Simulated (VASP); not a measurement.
# GeSeO in VASP: a series of runs, part 2 of 2

VASP 6.6.1. The steps go on from the part before.

**3. Single point, PBE**

This run uses another cell than the first one, of 87.78 Å³/atom, 0.996 times its volume.

File INCAR:

```
SYSTEM = GeSeO
  PREC = Accurate
  ENCUT = 520
  EDIFF = 1E-6
  ISMEAR = -1
  SIGMA = 0.02
  LREAL = .FALSE.
  LASPH = .TRUE.
  NELM = 60
  ALGO = Normal
  ISIF = 2
  LWAVE = .FALSE.
  LCHARG = .TRUE.
  LDIPOL = .TRUE.
  IDIPOL = 3
  DIPOL = 0.5 0.5 0.312
  GGA = PE
  LELF = .TRUE.
  LVHAR = .TRUE.
  LVACPOTAV = .TRUE.
  NBANDS = 20
```

File KPOINTS:

```
Automatic mesh
0
G
  12 12 1
  0 0 0
```

File POSCAR:

```
GeSeO
1.0
    3.2470623631      0.0000000000      0.0000000000
   -1.6235311816      2.8120384941      0.0000000000
    0.0000000000      0.0000000000     28.8412363048
Ge O Se
1 1 1
Direct
    0.0000000000      0.0000000000      0.3205328989
    0.3333333333      0.6666666667      0.3506166860
    0.6666666667      0.3333333333      0.2650100067
```

Potentials or basis: VASP PAW PBE potentials, release 64 (Ge_d, O, Se).

The run is started by

```console
cat potpaw_PBE.64/Ge_d/POTCAR potpaw_PBE.64/O/POTCAR potpaw_PBE.64/Se/POTCAR > POTCAR
mpirun -np 1 vasp_std > vasp.out
```

It took 2.5 min on 1 thread of Intel Xeon Platinum 8259CL at 2.50GHz (Skylake/Cascade Lake), shared host; peak memory 0.38 GiB.

The run converged. Its results:

- Free energy: -14.1625 eV
- Largest force: 0.566 eV/Å
- Band gap on the k mesh: zero (band 13 reaches -2.94 eV, above the bottom of band 14 at -3.49 eV)

Forces on the atoms (eV/Å):
```
Ge   0.000  0.000  0.184
O    0.000  0.000  0.383
Se   0.000  0.000 -0.566
```

Levels at points of the mesh, in eV from the Fermi level:
```csv
k point,band 11,band 12,band 13,band 14,band 15,band 16
"(0.00, 0.00, 0.00)",-2.71,-0.54,0.41,0.41,4.07,4.78
"(0.50, 0.00, 0.00)",-3.80,-2.21,-1.05,-0.15,4.23,5.53
```

**4. Single point, LDA**

This run uses another cell than the first one, of 87.78 Å³/atom, 0.996 times its volume.

File INCAR:

```
  ALGO = Normal
  DIPOL = 0.5 0.5 0.312
  EDIFF = 1E-7
  ENCUT = 520
  GGA = CA
  IDIPOL = 3
  ISIF = 2
  ISMEAR = -1
  LASPH = T
  LCHARG = F
  LDIPOL = T
  LREAL = F
  LWAVE = F
  NBANDS = 20
  NELM = 100
  PREC = Accurate
  SIGMA = 0.02
```

File KPOINTS:

```
k-points
0
Gamma
  12 12 1
```

POSCAR is that of step 3.

Potentials or basis: VASP PAW LDA potentials, release 64 (Ge_d, O, Se).

The run is started by

```console
cat potpaw_LDA.64/Ge_d/POTCAR potpaw_LDA.64/O/POTCAR potpaw_LDA.64/Se/POTCAR > POTCAR
mpirun -np 1 vasp_std > vasp.out
```

OUTCAR:

```text
EDIFF = 1E-7
   ENCUT = 520
   GGA = CA
   ISIF = 2
   ISMEAR = -1
   LASPH = T
   LREAL = F
   NELM = 100
   PREC = Accurate

 ion  position               nearest neighbor table
   1  0.000  0.000  0.321-   2 2.07   2 2.07   2 2.07   3 2.47   3 2.47   3 2.47
   2  0.333  0.667  0.351-   1 2.07   1 2.07   1 2.07
   3  0.667  0.333  0.265-   1 2.47   1 2.47   1 2.47

  LATTYP: Found a hexagonal cell.
 ALAT       =     3.2470623631
 C/A-ratio  =     8.8822551216

  Lattice vectors:

[... 622 lines left out ...]

  FORCE on cell =-STRESS in cart. coord.  units (eV):
  Direction    XX          YY          ZZ          XY          YZ          ZX
  --------------------------------------------------------------------------------------
  -------------------------------------------------------------------------------------
  Total       -1.0215234     -1.0215234     -0.0348329      0.0000000      0.0000000      0.0000000
  in kB       -6.2148856     -6.2148856     -0.2119211      0.0000000      0.0000000      0.0000000
  external PRESSURE =      -4.2138975 kB  Pullay stress =       0.0000000 kB

 VOLUME and BASIS-vectors are now :
 -----------------------------------------------------------------------------
  energy-cutoff  :      520.00
  volume of cell :      263.35
      direct lattice vectors                 reciprocal lattice vectors
     3.247062363  0.000000000  0.000000000     0.307970679  0.177806954  0.000000000
    -1.623531182  2.812038494  0.000000000     0.000000000  0.355613909  0.000000000
     0.000000000  0.000000000 28.841236305     0.000000000  0.000000000  0.034672577

 POSITION                                       TOTAL-FORCE (eV/Angst)
 -----------------------------------------------------------------------------------
      0.00000      0.00000      9.24457        -0.000000      0.000000      0.240261
     -0.00000      1.87469     10.11222         0.000000      0.000000     -0.157854
      1.62353      0.93735      7.64322        -0.000000     -0.000000     -0.082407
 -----------------------------------------------------------------------------------
    total drift:                               -0.000001     -0.000000      0.000403

  FREE ENERGIE OF THE ION-ELECTRON SYSTEM (eV)
  ---------------------------------------------------
  free  energy   TOTEN  =       -16.2782705625 eV

  energy  without entropy=      -16.2760423237  energy(sigma->0) =      -16.27715644

 vacuum level on the upper side and lower side of the slab         2.483         1.417
```

OSZICAR:

```text
N       E                     dE             d eps       ncg     rms          rms(c)
DAV:   1     0.219146893023E+03    0.21915E+03   -0.11545E+04   820   0.124E+03
DAV:   2     0.149812449716E+02   -0.20417E+03   -0.19581E+03  1012   0.283E+02
DAV:   3    -0.166723583682E+02   -0.31654E+02   -0.31514E+02  1020   0.124E+02
DAV:   4    -0.177551910646E+02   -0.10828E+01   -0.10802E+01  1064   0.285E+01
[... 16 lines left out ...]
DAV:  21    -0.162782687319E+02   -0.17285E-05   -0.40955E-08   784   0.945E-04    0.201E-04
DAV:  22    -0.162782698552E+02   -0.11234E-05   -0.31241E-08   824   0.615E-04    0.142E-04
DAV:  23    -0.162782702598E+02   -0.40456E-06   -0.57367E-09   832   0.344E-04    0.116E-04
DAV:  24    -0.162782704902E+02   -0.23046E-06   -0.39732E-09   784   0.249E-04    0.360E-05
DAV:  25    -0.162782705625E+02   -0.72276E-07   -0.52482E-10   776   0.175E-04
   1 F= -.16278271E+02 E0= -.16277156E+02  d E =-.222824E-02
```

Wall time 3 min (1 thread of Intel Xeon Platinum 8259CL at 2.50GHz (Skylake/Cascade Lake), shared host); peak memory 0.34 GiB.

What came out:

| Property | Result |
| --- | --- |
| Free energy | -16.2783 eV |
| Largest force | 0.240 eV/Å |
| Band gap on the k mesh | zero (band 13 reaches -3.23 eV, above the bottom of band 14 at -3.88 eV) |

Forces in eV/Å, atoms in the order of the input:
```
Ge   0.000  0.000  0.240
O    0.000  0.000 -0.158
Se   0.000  0.000 -0.082
```

**5. Overview**

```tsv
level	potentials or basis	cell	gap on the mesh (eV)	largest force (eV/Å)
PBE	VASP PAW PBE potentials, release 64 (Ge_d, O, Se)	a = 3.254, b = 3.254, c = 28.841 Å, angles 90.0, 90.0, 120.0°, 3 atoms	none	0.03
PBE	VASP PAW PBE potentials, release 64 (Ge_d, O, Se)	a = 3.247, b = 3.247, c = 28.841 Å, angles 90.0, 90.0, 120.0°, 3 atoms	none	0.57
LDA	VASP PAW LDA potentials, release 64 (Ge_d, O, Se)	a = 3.247, b = 3.247, c = 28.841 Å, angles 90.0, 90.0, 120.0°, 3 atoms	none	0.24
```

Alike in all rows: task single point; no spin polarisation; k mesh 12 × 12 × 1; cutoff (eV) 520; smearing fermi-dirac 0.02 eV.

Absolute energies hang on the potentials; compare differences alone.
